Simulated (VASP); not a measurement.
# CdP (P1) in VASP: single point with PBE

Aim: the single point of CdP with PBE.

Everything below comes from runs of VASP 6.6.1. Logs are shortened: lines on timing, memory, paths and dates and some standing lists are left out, and cuts for length are marked.

### 1 The cell of the first run

The typed cell holds 4 atoms: a = 4.381 Å, b = 4.381 Å, c = 4.140 Å, α = 90.00°, β = 90.00°, γ = 90.00°.

### 2 Single point, PBE

Contents of INCAR:

```
SYSTEM = CdP
ALGO = Normal
EDIFF = 1E-6
ENCUT = 400
GGA = PE
GGA_COMPAT = .FALSE.
ISIF = 2
ISMEAR = 1
LASPH = .TRUE.
LCHARG = .FALSE.
LREAL = .FALSE.
LWAVE = .FALSE.
NBANDS = 25
NELM = 120
PREC = Accurate
SIGMA = 0.15
```

Contents of KPOINTS:

```
k-points
0
G
  3 3 4
  0 0 0
```

Contents of POSCAR:

```
CdP
1.0
    4.3811760000      0.0000000000      0.0000000000
    0.0000000000      4.3811760000      0.0000000000
    0.0000000000      0.0000000000      4.1402390000
Cd P
2 2
Direct
    0.0054526456      0.5009061494      0.4932548580
    0.4827117194     -0.0185580310      0.4959409348
    0.0111520286      0.0502054699     -0.0049547864
    0.5285293264      0.5064468992      0.0299823271
```

Potentials or basis: VASP PAW PBE potentials, release 64 (Cd, P).

The run is started by

```sh
$ cat potpaw_PBE.64/Cd/POTCAR potpaw_PBE.64/P/POTCAR > POTCAR
$ mpirun -np 1 vasp_std > vasp.out
```

OUTCAR:

```text
SYSTEM = CdP
   EDIFF = 1E-6
   ENCUT = 400
   GGA = PE
   ISIF = 2
   ISMEAR = 1
   LASPH = .TRUE.
   LREAL = .FALSE.
   NELM = 120
   PREC = Accurate

 ion  position               nearest neighbor table
   1  0.005  0.501  0.493-   4 2.84   3 2.86   3 2.87   2 2.97   4 2.99   4 3.05   2 3.09   2 3.11
                             3 3.17   3 3.18   4 3.19   2 3.23
   2  0.483  0.981  0.496-   4 2.84   3 2.94   3 2.94   1 2.97   4 3.01   4 3.04   1 3.09   1 3.11
                             3 3.12   3 3.12   4 3.20   1 3.23
   3  0.011  0.050  0.995-   1 2.86   1 2.87   4 2.91   2 2.94   2 2.94   2 3.12   2 3.12   1 3.17
                             1 3.18
   4  0.529  0.506  0.030-   1 2.84   2 2.84   3 2.91   1 2.99   2 3.01   2 3.04   1 3.05   1 3.19
                             2 3.20

  LATTYP: Found a simple tetragonal cell.
 ALAT       =     4.3811760000
 C/A-ratio  =     0.9450063179

  Lattice vectors:

 A1 = (   4.3811760000,   0.0000000000,   0.0000000000)
 A2 = (   0.0000000000,   4.3811760000,   0.0000000000)
 A3 = (   0.0000000000,   0.0000000000,   4.1402390000)

Analysis of symmetry for initial positions (statically):
=====================================================================
 Subroutine PRICEL returns:
 Original cell was already a primitive cell.

 Routine SETGRP: Setting up the symmetry group for a
 simple tetragonal supercell.

 Subroutine GETGRP returns: Found  1 space group operations
 (whereof  1 operations were pure point group operations)
 out of a pool of 16 trial point group operations.

The static configuration has the point symmetry C_1 .

Analysis of symmetry for dynamics (positions and initial velocities):
=====================================================================
 Subroutine PRICEL returns:
 Original cell was already a primitive cell.

 Routine SETGRP: Setting up the symmetry group for a
 simple tetragonal supercell.

 Subroutine GETGRP returns: Found  1 space group operations
 (whereof  1 operations were pure point group operations)
 out of a pool of 16 trial point group operations.

The dynamic configuration has the point symmetry C_1 .

 Subroutine INISYM returns: Found  1 space group operations
 (whereof  1 operations are pure point group operations),
 and found     1 'primitive' translations

----------------------------------------------------------------------------------------

[... 82 lines left out ...]
   ISTART =      0    job   : 0-new  1-cont  2-samecut
   ICHARG =      2    charge: 1-file 2-atom 10-const
   ISPIN  =      1    spin polarized calculation?
   LNONCOLLINEAR =      F non collinear calculations
   LSORBIT =      F    spin-orbit coupling
   LASPH  =      T    aspherical Exc in radial PAW
   ENCUT  =  400.0 eV  29.40 Ry    5.42 a.u.   7.14  7.14  6.75*2*pi/ulx,y,z
   NELM   =    120;   NELMIN=  2; NELMDL= -5     # of ELM steps
   EDIFF  = 0.1E-05   stopping-criterion for ELM
   LREAL  =      F    real-space projection
[... 7 lines left out ...]
   TEBEG  =    0.0;   TEEND  =   0.0 temperature during run
   PSTRESS=    0.0 pullay stress
   NELECT =      34.0000    total number of electrons
   NUPDOWN=      -1.0000    fix difference up-down
   EMIN   =  10.00;   EMAX   =-10.00  energy-range for DOS
   EFERMI =   0.00;   METHOD = LEGACY
   ISMEAR =     1;   SIGMA  =   0.15  broadening in eV -4-tet -1-fermi 0-gaus
   EFERMI_NEDOS =   21; number of points for ismear=-14 and -15
   IALGO  =     38    algorithm
   IMIX   =      4    mixing-type and parameters
     AMIX     =   0.40;   BMIX     =  1.00
     AMIX_MAG =   1.60;   BMIX_MAG =  1.00
  volume/ion in A,a.u.               =      19.87       134.07
  Fermi-wavevector in a.u.,A,eV,Ry     =   1.233575  2.331119 20.704082  1.521707
  Thomas-Fermi vector in A             =   2.368300
   LORBIT       =      0    0 simple, 1 ext, 2 COOP (PROOUT), +10 PAW based schemes
   GGA     = PE    functional components
   LHFCALC =     F    Hartree Fock is set to
   AEXX    =    0.0000 exact exchange contribution
   IVDW    =     0    specifies the selected vdW correction
   LEPSILON=     F    determine dielectric tensor
   LRPA    =     F    only Hartree local field effects (RPA)
 non-spin polarized calculation
 Methfessel and Paxton  Order N= 1 SIGMA  =   0.15
  energy-cutoff  :      400.00
  volume of cell :       79.47
 maximum number of plane-waves:      1448
 NGX is ok and might be reduce to    30

 number of electron      33.9999988 magnetization

 Free energy of the ion-electron system (eV)
  ---------------------------------------------------
  ext. energy  EPLUGINS =         0.00000000
  ---------------------------------------------------
  free energy    TOTEN  =       -10.30754041 eV

  energy without entropy =      -10.30905088  energy(sigma->0) =      -10.30804390

 E-fermi :   4.5749     XC(G=0): -10.7549

 val. band max:        4.5652027807   @ k =   0.0000   0.0000   0.0000
 cond. band min:       4.6250548925   @ k =  -0.3333   0.3333   0.2500
 fundamental gap:      0.0598521118
 Fermi energy:         4.5748569039

 k-point     1 :       0.0000    0.0000    0.0000
  band No.  band energies     occupation
      1      -7.7500      2.00000
      2      -5.4340      2.00000
      3      -4.9022      2.00000
      4      -4.5912      2.00000
      5      -4.3849      2.00000
      6      -4.3732      2.00000
[... 521 lines left out ...]
     24      12.5959      0.00000
     25      14.3201      0.00000

------------------------ aborting loop because EDIFF is reached ----------------------------------------

  FORCE on cell =-STRESS in cart. coord.  units (eV):
  Direction    XX          YY          ZZ          XY          YZ          ZX
  --------------------------------------------------------------------------------------
  -------------------------------------------------------------------------------------
  Total        0.0721916      0.4198077     -1.5678788     -0.0576196      0.3667172      0.0757339
  in kB        1.4554263      8.4635803    -31.6094004     -1.1616466      7.3932439      1.5268426
  external PRESSURE =      -7.2301313 kB  Pullay stress =       0.0000000 kB

 VOLUME and BASIS-vectors are now :
 -----------------------------------------------------------------------------
  energy-cutoff  :      400.00
  volume of cell :       79.47
      direct lattice vectors                 reciprocal lattice vectors
     4.381176000  0.000000000  0.000000000     0.228249219  0.000000000  0.000000000
     0.000000000  4.381176000  0.000000000     0.000000000  0.228249219  0.000000000
     0.000000000  0.000000000  4.140239000     0.000000000  0.000000000  0.241531950

 POSITION                                       TOTAL-FORCE (eV/Angst)
 -----------------------------------------------------------------------------------
      0.02389      2.19456      2.04219        -0.128336      0.002905      0.115667
      2.11484      4.29987      2.05331         0.123119     -0.012276      0.099688
      0.04886      0.21996      4.11973        -0.047929     -0.084598     -0.467194
      2.31558      2.21883      0.12413         0.053145      0.093969      0.251839
 -----------------------------------------------------------------------------------
    total drift:                                0.000208     -0.000869      0.000209

  FREE ENERGIE OF THE ION-ELECTRON SYSTEM (eV)
  ---------------------------------------------------
  free  energy   TOTEN  =       -10.3075404100 eV

  energy  without entropy=      -10.3090508823  energy(sigma->0) =      -10.30804390
```

stdout:

```text
POSCAR found type information on POSCAR CdP
 POSCAR found :  2 types and       4 ions
 scaLAPACK will be used
 LDA part: xc-table for (Slater+PW92), standard interpolation
 POSCAR, INCAR and KPOINTS ok, starting setup
 FFT: planning ... GRIDC
 FFT: planning ... GRID_SOFT
 FFT: planning ... GRID
 WAVECAR not read
 entering main loop
```

Wall time 38 s (1 thread of Intel Xeon 8259CL, shared host); peak memory 0.14 GiB.

What came out:

```yaml
Free_energy: -10.3075 eV
Pressure: -0.7 GPa
Largest_force: 0.477 eV/Å
Band_gap_on_the_k_mesh: zero (bands 17 and 18 overlap by 1.24 eV)
```

Forces on the atoms (eV/Å):
```
Cd  -0.128  0.003  0.116
Cd   0.123 -0.012  0.100
P   -0.048 -0.085 -0.467
P    0.053  0.094  0.252
```

Caveat: the k points lie up to 0.48 Å⁻¹ apart, too coarse for converged energies and pressures of a metal.

The gap in the log of VASP goes by the Fermi energy; the results here count the filled bands.